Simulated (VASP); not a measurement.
The system is BeTe.

```
CELL_PARAMETERS angstrom
0.00000 2.82862 2.82862
2.82862 0.00000 2.82862
2.82862 2.82862 0.00000
ATOMIC_POSITIONS crystal
Be 0.00000 0.00000 0.00000
Te 0.25000 0.25000 0.25000
```

Base run:

- Program: VASP 6.6.1
- Functional: PBE
- Potentials or basis: VASP PAW PBE potentials, release 64 (Be, Te)
- Cutoff: 600 eV
- k mesh: 8 × 8 × 8
- Occupations: gaussian, width 0.01 eV
- Spin: no spin polarisation

Its results: band gap on the k mesh 2.01 eV, indirect (least direct gap 3.62 eV); pressure 0.3 GPa.

**Question.** The run is repeated on the same cell with these changes: functional from PBE to r2SCAN; cutoff from 600 eV to 660 eV; k mesh from 8 × 8 × 8 to 4 × 4 × 4. What comes out?

**Answer.** Band gap on the k mesh 2.36 eV, indirect (least direct gap 4.02 eV); pressure 0.6 GPa.

Several settings changed at once, so the effect can't be laid on one alone.

Caveats: some runs use coarse meshes; spin-orbit coupling is left out, which moves the levels of the heavy elements; the PAW data sets were made with another functional, which shifts forces and pressure a little (some runs).

A k mesh can miss the band edges.

Wall-clock times with 2 atoms in the input: PBE single point, 22 s; r2SCAN single point, 67 s. They ran on one MPI rank of Intel Xeon 8259CL. Launch command: `mpirun -np 1 vasp_std > vasp.out`. The times give a sense of scale, and aren't a controlled comparison. The hosts were shared with other jobs.
